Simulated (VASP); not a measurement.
# NdAgO4 (F-43m) in VASP: further runs, part 2 of 2

VASP 6.6.1. Earlier steps stand in the parts before.

## Step 5: Relaxation of cell and atoms, PBE

File INCAR:

```
PREC = Accurate ; ENCUT = 600
EDIFF = 1E-7 ; ISMEAR = 0
SIGMA = 0.1 ; LREAL = False
LASPH = True ; NELM = 200
ALGO = Normal ; ISIF = 3
LWAVE = False ; LCHARG = False
GGA = PE ; IBRION = 2
NSW = 100 ; EDIFFG = -0.01
GGA_COMPAT = False ; NELMIN = 4
LMAXMIX = 6
```

File KPOINTS:

```
regular mesh
0
Gamma
  10 10 10
```

File POSCAR:

```
NdAgO4
1.0
    0.0000000000      3.2947299198      3.2947299198
    3.2947299198      0.0000000000      3.2947299198
    3.2947299198      3.2947299198      0.0000000000
Nd Ag O
1 1 4
Direct
    0.7500000000      0.7500000000      0.7500000000
    0.0000000000      0.0000000000      0.0000000000
    0.3762013853      0.3762013853      0.8713958441
    0.8713958441      0.3762013853      0.3762013853
    0.3762013853      0.3762013853      0.3762013853
    0.3762013853      0.8713958441      0.3762013853
```

Potentials or basis: VASP PAW PBE potentials, release 64 (Nd_3, Ag, O), 4f in core.

Started as:

```
cat potpaw_PBE.64/Nd_3/POTCAR potpaw_PBE.64/Ag/POTCAR potpaw_PBE.64/O/POTCAR > POTCAR
mpirun -np 1 vasp_std > vasp.out
```

OUTCAR:

```text
PREC = Accurate
   ENCUT = 600
   EDIFF = 1E-7
   ISMEAR = 0
   LREAL = False
   LASPH = True
   NELM = 200
   ISIF = 3
   GGA = PE
   IBRION = 2
   NSW = 100
   EDIFFG = -0.01
   NELMIN = 4

 ion  position               nearest neighbor table
   1  0.750  0.750  0.750-   3 2.73   6 2.73   3 2.73   4 2.73   4 2.73   6 2.73   5 2.73   5 2.73
                             5 2.73   3 2.73   4 2.73   6 2.73   2 2.85   2 2.85   2 2.85   2 2.85
   2  0.000  0.000  0.000-   3 2.73   4 2.73   6 2.73   4 2.73   5 2.73   6 2.73   3 2.73   4 2.73
                             5 2.73   3 2.73   5 2.73   6 2.73   1 2.85   1 2.85   1 2.85   1 2.85
   3  0.376  0.376  0.871-   1 2.73   1 2.73   1 2.73   2 2.73   2 2.73   2 2.73
   4  0.871  0.376  0.376-   1 2.73   1 2.73   1 2.73   2 2.73   2 2.73   2 2.73
   5  0.376  0.376  0.376-   1 2.73   1 2.73   1 2.73   2 2.73   2 2.73   2 2.73
   6  0.376  0.871  0.376-   1 2.73   1 2.73   1 2.73   2 2.73   2 2.73   2 2.73

  LATTYP: Found a face centered cubic cell.
 ALAT       =     6.5894598396

  Lattice vectors:

 A1 = (   0.0000000000,   3.2947299198,   3.2947299198)
 A2 = (   3.2947299198,   0.0000000000,   3.2947299198)
 A3 = (   3.2947299198,   3.2947299198,   0.0000000000)

Analysis of symmetry for initial positions (statically):
[... 190 lines left out ...]
  -------------------------------------------------------------------------------------
  Total       -0.2111958     -0.2111958     -0.2111958     -0.0000000      0.0000000      0.0000000
  in kB       -4.7304930     -4.7304930     -4.7304930     -0.0000000      0.0000000      0.0000000
  external PRESSURE =      -4.7304930 kB  Pullay stress =       0.0000000 kB
[... 67 lines left out ...]
--------------------------------------- Ionic step        3  -------------------------------------------

 number of electron      46.0000004 magnetization

 Free energy of the ion-electron system (eV)
  ---------------------------------------------------
  ext. energy  EPLUGINS =         0.00000000
  ---------------------------------------------------
  free energy    TOTEN  =       -28.11922967 eV

  energy without entropy =      -28.10917202  energy(sigma->0) =      -28.11420084

 E-fermi :   4.9276     XC(G=0): -11.8350

 val. band max:        4.9195042545   @ k =  -0.3000   0.3000   0.0000
 cond. band min:       4.9339302029   @ k =  -0.4000   0.3000   0.0000
 fundamental gap:      0.0144259484
 Fermi energy:         4.9275960461

 k-point     1 :       0.0000    0.0000    0.0000
  band No.  band energies     occupation
      1     -32.5980      2.00000
      2     -14.0961      2.00000
      3     -13.7488      2.00000
      4     -13.7488      2.00000
      5     -13.7488      2.00000
      6     -11.2958      2.00000
[... 709 lines left out ...]
     26       6.8802      0.00000
     27       9.0984      0.00000

 [... further k-points ...]

------------------------ aborting loop because EDIFF is reached ----------------------------------------

  FORCE on cell =-STRESS in cart. coord.  units (eV):
  Direction    XX          YY          ZZ          XY          YZ          ZX
  --------------------------------------------------------------------------------------
  -------------------------------------------------------------------------------------
  Total        0.0049346      0.0049346      0.0049346      0.0000000      0.0000000     -0.0000000
  in kB        0.1109624      0.1109624      0.1109624      0.0000000      0.0000000     -0.0000000
  external PRESSURE =       0.1109624 kB  Pullay stress =       0.0000000 kB
[... 21 lines left out ...]
  FREE ENERGIE OF THE ION-ELECTRON SYSTEM (eV)
  ---------------------------------------------------
  free  energy   TOTEN  =       -28.1192296698 eV

  energy  without entropy=      -28.1091720165  energy(sigma->0) =      -28.11420084

 reached required accuracy - stopping structural energy minimisation
```

OSZICAR:

```text
N       E                     dE             d eps       ncg     rms          rms(c)
DAV:   1     0.398529782030E+03    0.39853E+03   -0.27190E+04  2538   0.189E+03
[... 29 lines left out ...]
DAV:   1    -0.281196782426E+02   -0.48802E-03   -0.12048E-02  2574   0.936E-01    0.148E-01
DAV:   2    -0.281192778641E+02    0.40038E-03   -0.14506E-03  2647   0.300E-01    0.479E-02
DAV:   3    -0.281192383053E+02    0.39559E-04   -0.11158E-04  2894   0.949E-02    0.284E-02
DAV:   4    -0.281192315951E+02    0.67103E-05   -0.59263E-05  4243   0.488E-02    0.909E-03
DAV:   5    -0.281192310295E+02    0.56558E-06   -0.39824E-06  3119   0.149E-02    0.657E-03
DAV:   6    -0.281192301869E+02    0.84257E-06   -0.59274E-07  2824   0.642E-03    0.210E-03
DAV:   7    -0.281192296063E+02    0.58060E-06   -0.29260E-07  3016   0.254E-03    0.385E-04
DAV:   8    -0.281192296698E+02   -0.63454E-07   -0.25630E-08  1443   0.106E-03
   3 F= -.28119230E+02 E0= -.28114201E+02  d E =-.428880E-03
```

CONTCAR:

```text
NdAgO4
   1.00000000000000
    -0.0000000000000000    3.2904217201279944    3.2904217201279944
     3.2904217201279944    0.0000000000000000    3.2904217201279944
     3.2904217201279944    3.2904217201279944    0.0000000000000000
  Nd              Ag              O
     1     1     4
Direct
     0.7500000000000000    0.7500000000000000    0.7500000000000000
     0.0000000000000000    0.0000000000000000    0.0000000000000000
     0.3761628434722648    0.3761628434722648    0.8715114695832057
     0.8715114695832057    0.3761628434722648    0.3761628434722648
     0.3761628434722648    0.3761628434722648    0.3761628434722648
     0.3761628434722648    0.8715114695832057    0.3761628434722648

  0.00000000E+00  0.00000000E+00  0.00000000E+00
  0.00000000E+00  0.00000000E+00  0.00000000E+00
  0.00000000E+00  0.00000000E+00  0.00000000E+00
  0.00000000E+00  0.00000000E+00  0.00000000E+00
  0.00000000E+00  0.00000000E+00  0.00000000E+00
  0.00000000E+00  0.00000000E+00  0.00000000E+00
```

It took 5.5 min on 1 thread of AMD EPYC 7R43 (Zen 3), shared host; peak memory 0.28 GiB.

Results:

```
Free energy                           : -28.1192 eV
Relaxed volume                        : 11.87 Å³/atom
Relaxed cell                          : a = 4.653 Å, b = 4.653 Å, c = 4.653 Å, α = 60.00°, β = 60.00°, γ = 60.00°
Space group after relaxing (to 0.1 Å) : F-43m (No. 216)
Energy gained by relaxing             : 0.1 meV/atom
Ionic steps                           : 3
Pressure after relaxing               : 0.0 GPa
Largest force after relaxing          : 0.008 eV/Å
Band gap on the k mesh                : zero (bands 23 and 24 overlap by 0.35 eV)
```

Forces on the atoms (eV/Å):
```
Nd   0.000  0.000  0.000
Ag   0.000  0.000  0.000
O    0.005  0.005 -0.005
O   -0.005  0.005  0.005
O   -0.005 -0.005 -0.005
O    0.005 -0.005  0.005
```

The path:
| step | energy change (eV) | largest force (eV/Å) | pressure (GPa) | volume (Å³) |
| --- | --- | --- | --- | --- |
| 1 | 0.0000 | 0.0118 | -0.47 | 71.53 |
| 2 | -0.0004 | 0.0073 | 0.16 | 71.17 |
| 3 | -0.0004 | 0.0084 | 0.01 | 71.25 |

Final structure:
```yaml
crystal:
  lattice:
    - [0.00000, 3.29042, 3.29042]
    - [3.29042, 0.00000, 3.29042]
    - [3.29042, 3.29042, 0.00000]
  atoms:
    - { symbol: Nd, position: [0.75000, 0.75000, 0.75000] }
    - { symbol: Ag, position: [0.00000, 0.00000, 0.00000] }
    - { symbol: O, position: [0.37616, 0.37616, 0.87151] }
    - { symbol: O, position: [0.87151, 0.37616, 0.37616] }
    - { symbol: O, position: [0.37616, 0.37616, 0.37616] }
    - { symbol: O, position: [0.37616, 0.87151, 0.37616] }
```

Levels at points of the mesh, in eV from the Fermi level:
```csv
k point,band 19,band 20,band 21,band 22,band 23,band 24,band 25,band 26,band 27
"(0.00, 0.00, 0.00)",-2.25,-0.10,-0.10,-0.10,0.34,0.72,0.72,0.72,4.38
"(0.50, 0.00, 0.00)",-2.25,-1.78,-1.53,-1.53,-0.07,0.64,0.64,1.19,4.56
"(0.50, 0.50, 0.00)",-2.51,-2.42,-1.85,-1.85,-1.19,0.50,0.50,2.33,3.89
```

Caveat: spin-orbit coupling is left out, which moves the levels of the heavy elements; the 4f electrons are frozen in the core, so they carry no moment and show no levels; the run has no spin polarisation. Spin polarisation is off, so any magnetic state and its effect on volume and gap are missing.

## Step 6: The runs side by side

```tsv
task	spin	cell	k mesh	gap on the mesh (eV)	pressure (GPa)	moment (μB)	largest force (eV/Å)
single point	collinear	a = 4.659 Å, angles 60.0°, 6 atoms, atomic positions A	4 × 4 × 4	none	-0.3	0.00	-
single point	collinear	a = 4.843 Å, angles 60.0°, 6 atoms, atomic positions B	4 × 4 × 4	-	-11.3	0.01	0.30
single point	off	a = 4.656 Å, angles 60.0°, 6 atoms, atomic positions A	10 × 10 × 10	none	-0.2	-	-
relaxation of cell and atoms	off	relaxed from a = 4.659 Å, angles 60.0°, 6 atoms, atomic positions A	10 × 10 × 10	none	0.0	-	0.01
```

Alike in all rows: level PBE; potentials or basis VASP PAW PBE potentials, release 64 (Nd_3, Ag, O), 4f in core; cutoff (eV) 600; smearing gaussian 0.1 eV.

Caveats: some runs use coarse meshes; spin-orbit coupling is left out, which moves the levels of the heavy elements; the 4f electrons are frozen in the core, so they carry no moment and show no levels; the magnetic or orbital state may not be the lowest (at least some runs).

Total energies depend on the potentials used, so only differences within one code and one set of settings carry meaning.
